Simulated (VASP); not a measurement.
Runs of VASP 6.6.1 on Be. The structure is that of space group P6_3/mmc (No. 194), or close to it. The cells are those of the table. 

| task | cell | gap on the mesh (eV) | pressure (GPa) |
| --- | --- | --- | --- |
| single point | a = 2.264, b = 2.264, c = 3.569 Å, angles 90.0, 90.0, 120.0°, 2 atoms | none | (a) |
| single point | a = 2.240, b = 2.240, c = 3.536 Å, angles 90.0, 90.0, 120.0°, 2 atoms | none | 3.8 |
| single point | a = 2.311, b = 2.311, c = 3.632 Å, angles 90.0, 90.0, 120.0°, 2 atoms | none | -6.6 |
| single point | a = 2.288, b = 2.288, c = 3.601 Å, angles 90.0, 90.0, 120.0°, 2 atoms | none | -3.5 |
| relaxation of shape and atoms at fixed volume | relaxed from a = 2.192, b = 2.192, c = 3.465 Å, angles 90.0, 90.0, 120.0°, 2 atoms | none | 13.4 |

Alike in all rows: level PBE; potentials or basis VASP PAW PBE potentials, release 64 (Be); no spin polarisation; k mesh 21 × 21 × 12; cutoff (eV) 600; smearing gaussian 0.1 eV.

Q: Fill in the values left out.

A: (a) -0.1.

Caveats: the cell stands under tension (at least some runs); the cell stands under pressure (at least some runs).

A gap of «none» marks levels without a gap at the run's occupations.

Wall-clock times with 2 atoms in the input: PBE single point (4 runs), 27 to 49 s each on one MPI rank of Intel Xeon 8481C; PBE cell relaxation, 30 s on one MPI rank of Intel Xeon (Emerald Rapids). Launch command: `mpirun -np 1 vasp_std > vasp.out`. Each time covers all that its run computed. The hosts were shared, so the times are rough.
